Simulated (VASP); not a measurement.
The system is SrPrI.

```
Sr Pr I
1.0
     5.54384    0.00000    0.00000
     0.00000    5.54384    0.00000
     0.00000    0.00000    8.03551
Sr Pr I
2 2 2
Direct
  0.00000 0.50000 0.75800
  0.50000 0.00000 0.24200
  0.00000 0.00000 0.50000
  0.50000 0.50000 0.50000
  0.00000 0.00000 0.00000
  0.50000 0.50000 0.00000
```

The cell was generated, and may not be a known phase.

- Program: VASP 6.6.1
- Task: relaxation of cell and atoms
- Functional: PBE
- Potentials or basis: VASP PAW PBE potentials, release 64 (Sr_sv, Pr_3, I), 4f in core
- Cutoff: 500 eV
- k mesh: 4 × 4 × 2
- Occupations: gaussian, width 0.1 eV
- Spin: no spin polarisation

At the start: pressure 1.7 GPa; volume 41.16 Å³/atom.

Problem. Where does the relaxation end?

Solution. Over 22 steps the energy falls by 270.1 meV/atom and the volume is 48.91 Å³/atom (+18.8 %); space group P4/nmm (No. 129, to 0.1 Å) before and after.

The path:
| step | energy change (eV) | largest force (eV/Å) | pressure (GPa) | volume (Å³) |
| --- | --- | --- | --- | --- |
| 1 | 0.0000 | 1.4675 | 1.73 | 246.96 |
| 2 | -0.3302 | 1.3215 | 0.81 | 263.21 |
| 3 | -0.6751 | 0.9028 | -0.89 | 303.09 |
| 4 | -0.8870 | 0.6319 | -0.64 | 296.60 |
| 5 | -1.0638 | 0.0112 | 0.12 | 285.38 |
| 6 | -1.0643 | 0.0564 | 0.18 | 284.70 |
| 7 | -1.1118 | 0.1779 | 0.15 | 287.84 |
| 8 | -1.2413 | 0.5765 | 0.04 | 296.12 |
| 9 | -1.1975 | 1.3043 | 0.19 | 307.82 |
| 10 | -1.2712 | 0.9484 | -0.01 | 302.07 |
| 11 | -1.2987 | 0.9532 | -0.08 | 303.62 |
| 12 | -1.3631 | 0.9352 | -0.23 | 307.85 |
| 13 | -1.3794 | 0.7608 | -0.35 | 314.53 |
| 14 | -1.3944 | 0.8671 | -0.31 | 311.28 |
| 15 | -1.4422 | 0.7840 | -0.27 | 308.68 |
| 16 | -1.5527 | 0.5146 | -0.09 | 300.94 |
| 17 | -1.6032 | 0.1161 | 0.44 | 285.86 |
| 18 | -1.6143 | 0.0979 | 0.24 | 290.53 |
| 19 | -1.6144 | 0.0798 | 0.26 | 290.12 |
| 20 | -1.6196 | 0.0189 | -0.09 | 294.54 |
| 21 | -1.6197 | 0.0074 | -0.05 | 294.00 |
| 22 | -1.6206 | 0.0059 | -0.03 | 293.44 |

Final structure:
```
CELL_PARAMETERS angstrom
5.26062 0.00000 0.00000
0.00000 5.26062 0.00000
0.00000 0.00000 10.60337
ATOMIC_POSITIONS crystal
Sr 0.00000 0.50000 0.80970
Sr 0.50000 0.00000 0.19030
Pr 0.00000 0.00000 0.50000
Pr 0.50000 0.50000 0.50000
I 0.00000 0.00000 0.00000
I 0.50000 0.50000 0.00000
```

Caveat: the k points lie up to 0.30 Å⁻¹ apart in the final cell; the volume moved by over 15 % at a fixed basis, so the end points are rough; the run has no spin polarisation.

The PBE cell relaxation behind this (6 atoms in its input) took 19 min on one MPI rank of AMD EPYC 9R45 (Zen 5). Command: `mpirun -np 1 vasp_std > vasp.out`. The host was shared with other jobs.
